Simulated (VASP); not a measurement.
A run of VASP 6.6.1 is set up as follows.

File INCAR:

```
SYSTEM = C
ALGO = Normal ; EDIFF = 1E-6
EDIFFG = -0.008 ; ENCUT = 600
IBRION = 2 ; ISIF = 3
ISMEAR = 0 ; LASPH = .TRUE.
LCHARG = .FALSE. ; LREAL = .FALSE.
LWAVE = .FALSE. ; NELM = 80
NSW = 70 ; PREC = Accurate
PSTRESS = 400.0 ; SIGMA = 0.1
```

File KPOINTS:

```
k-points
0
G
  24 24 16
  0 0 0
```

POSCAR

```
C
1.0
    2.3478070933      0.0000000000      0.0000000000
   -1.1739035467      2.0332605860      0.0000000000
    0.0000000000      0.0000000000      2.8040263693
C
2
Direct
    0.3333333333      0.6666666667      0.0000000000
    0.6666666667      0.3333333333      0.0000000000
```

Potentials or basis: VASP PAW LDA potentials, release 64 (C).

Run with:

```sh
$ cat potpaw_LDA.64/C/POTCAR > POTCAR
$ mpirun -np 1 vasp_std > vasp.out
```

Estimate the space group after relaxing (to 0.1 Å).

P6/mmm (No. 191).

Predict the relaxed volume.

6.47 Å³/atom.

What does it give for the relaxed cell?

a = 2.391 Å, b = 2.391 Å, c = 2.614 Å, α = 90.00°, β = 90.00°, γ = 120.00°.

Stress tensor (GPa, compression positive):
```
39.93  0.00  0.00
 0.00 39.93  0.00
 0.00  0.00 39.86
```

Caveat: the cell is relaxed towards a set pressure, so the run minimises the enthalpy, not the energy.

Timing: the LDA cell relaxation behind this (2 atoms in its input) took 6.6 min (wall time) on one MPI rank of Intel Xeon 8259CL. The host was shared, so the time is rough.
